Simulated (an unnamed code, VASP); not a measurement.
# Al2O3 in VASP and in the unnamed code

The input INCAR:

```
SYSTEM = Al2O3
PREC = Accurate
ENCUT = 600
EDIFF = 1E-6
ISMEAR = 0
SIGMA = 0.05
LREAL = .False.
LASPH = .True.
NELM = 120
ALGO = Normal
ISIF = 2
LWAVE = .False.
LCHARG = .False.
GGA = PE
NBANDS = 20
GGA_COMPAT = .False.
```

The input KPOINTS:

```
regular mesh
0
Gamma
  9 9 9
  0 0 0
```

POSCAR

```
Al2O3
1.0
    1.5036122079      0.8681109130      5.7828244884
   -1.5036122079      0.8681109130      5.7828244884
    0.0000000000     -1.7362218259      5.7828244884
Al O
2 3
Direct
    0.7990319293      0.7990319293      0.7990319293
    0.3067749884      0.3067749884      0.3067749884
    0.9718328400      0.9718328400      0.9718328400
    0.4178835505      0.4178835505      0.4178835505
    0.1934781351      0.1934781351      0.1934781351
```

Input for the unnamed code:

```yaml
crystal:
  lattice:
    - [1.5036122079, 0.868110913, 5.7828244884]
    - [-1.5036122079, 0.868110913, 5.7828244884]
    - [0.0, -1.7362218259, 5.7828244884]
  atoms:
    - { symbol: Al, position: [0.7990319293, 0.7990319293, 0.7990319293] }
    - { symbol: Al, position: [0.3067749884, 0.3067749884, 0.3067749884] }
    - { symbol: O, position: [0.97183284, 0.97183284, 0.97183284] }
    - { symbol: O, position: [0.4178835505, 0.4178835505, 0.4178835505] }
    - { symbol: O, position: [0.1934781351, 0.1934781351, 0.1934781351] }
basis:
  ecutwfc: 520.0
kpoints:
  mp_grid: { grid: [9, 9, 9] }
hamiltonian:
  xc: pbe
  pseudopotentials: { kind: paw, paw: { folder: soft_1 } }
scf:
  occupations: { method: gaussian, width: 0.05 }
output:
  forces: true
  stress: true
  eigenvalues: true
```

Alike in both runs: task single point; functional PBE; k mesh 9 × 9 × 9; occupations gaussian, width 0.05 eV; no spin polarisation.

|  | VASP | unnamed code |
| --- | --- | --- |
| version | VASP 6.6.1 | unnamed code |
| potentials or method | VASP PAW PBE potentials, release 64 (Al, O), cutoff 600 eV | scalar-relativistic, plane waves, PAW |
| valence electrons in the cell | 24 | 24 |

|  | VASP | unnamed code | unnamed code less VASP |
| --- | --- | --- | --- |
| gap on the k mesh at the Fermi level (eV) | 4.03 | 4.03 | +0.005 |
| least direct gap on the mesh (eV) | 4.03 | 4.03 | +0.005 |
| pressure (GPa) | 6.4 | 6.7 | +0.27 |
| traceless stress, the component that is largest in VASP (GPa) | -1.41 | -1.37 | +0.040 |
| rms of the force components (eV/Å) | 0.965 | 0.965 | +0.0001 |

Atom by atom the forces differ by 0.002 eV/Å (rms over components).

Cost of the runs:

|  | VASP | unnamed code |
| --- | --- | --- |
| wall time | not given | 9.8 s |
| run on | 1 core | 1 thread |
| processor | Intel Xeon 8259CL | Intel Xeon Platinum 8259CL (Skylake/Cascade Lake) |
| launch command | `mpirun -np 1 vasp_std > vasp.out` | `dft run input.yaml --threads 1 --pin off --max-ram 2048MiB --backend cpu --events-out ev --progress --plain --runs-dir out` |

Each time is that of a single run on a host shared with other jobs, which can slow it. A time includes anything else that the run computed. The unnamed code was a development build.
